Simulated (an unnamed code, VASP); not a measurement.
## Cd2S: VASP beside the unnamed code

```
Cd S
1.0
     5.21521    0.00000    0.00000
     0.00000    5.21521    0.00000
     0.00000    0.00000    5.21521
Cd S
4 2
Direct
  0.25000 0.25000 0.25000
  0.25000 0.75000 0.75000
  0.75000 0.75000 0.25000
  0.75000 0.25000 0.75000
  0.00000 0.00000 0.00000
  0.50000 0.50000 0.50000
```

Change from the starting cell: species swapped into the Au2S type (Pn-3m, No. 224).

Alike in both runs: task relaxation of cell and atoms; functional PBE; k mesh 4 × 4 × 4; occupations gaussian, width 0.1 eV; no spin polarisation.

```csv
,VASP,unnamed code
version,VASP 6.6.1,unnamed code
potentials or method,"VASP PAW PBE potentials, release 64 (Cd, S), cutoff 600 eV","scalar-relativistic, plane waves, PAW"
valence electrons in the cell,60,92
```

|  | VASP | unnamed code | unnamed code less VASP |
| --- | --- | --- | --- |
| gap on the k mesh at the Fermi level, each at its own relaxed structure (eV) | none | none | - |
| relaxed volume (Å³/atom) | 34.85 | 34.21 | -0.631 |
| relaxed length of the cell vector where the two differ most in proportion (Å) | 5.935 | 5.899 | -0.0360 |

A gap of «none» marks a metal or a gap that the smearing closes. VASP's potentials hold 60 valence electrons a cell and the unnamed code's 92, so a difference there can come from the potentials and not from the codes.

Noted on VASP's run: the volume moved by over 15 %.

Time and hardware:

- unnamed code: 46 s of wall time on 1 thread of an Arm Neoverse V1, started by `dft run input.yaml --threads 1 --pin off --max-ram 2048MiB --backend cpu --events-out ev --progress --plain --runs-dir out`.

Each time is that of a single run on a host shared with other jobs, which can slow it. The unnamed code's time covers its whole relaxation, of 8 steps. The unnamed code was a development build.
